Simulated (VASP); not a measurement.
A run of VASP 6.6.1:

The input INCAR:

```
ALGO = Normal
EDIFF = 1E-6
ENCUT = 500
GGA = PE
GGA_COMPAT = False
ISIF = 2
ISMEAR = 0
LASPH = True
LCHARG = True
LELF = True
LREAL = False
LVHAR = True
LWAVE = False
NBANDS = 18
NELM = 120
PREC = Accurate
SIGMA = 0.05
```

The input KPOINTS:

```
k-points
0
Gamma
  9 9 4
```

File POSCAR:

```
HfS2
1.0
    3.7007444241      0.0000000000      0.0000000000
   -1.8503722121      3.2049386842      0.0000000000
    0.0000000000      0.0000000000      6.8420286659
Hf S
1 2
Direct
    0.0000000000      0.0000000000      0.0000000000
    0.6666666667      0.3333333333      0.7886160202
    0.3333333333      0.6666666667      0.2113839798
```

Potentials or basis: VASP PAW PBE potentials, release 64 (Hf_pv, S).

Launch:

```bash
$ cat potpaw_PBE.64/Hf_pv/POTCAR potpaw_PBE.64/S/POTCAR > POTCAR
$ mpirun -np 1 vasp_std > vasp.out
```

Hardware: 1 thread of Intel(R) Xeon(R) 6975P-C (Granite Rapids) (shared host).

Q: Estimate the wall time of this run.

A: It took 21 s on 1 thread of Intel(R) Xeon(R) 6975P-C (Granite Rapids), with other jobs on the host, peak memory 0.21 GiB. Counts: scf iterations 14, k points 43.
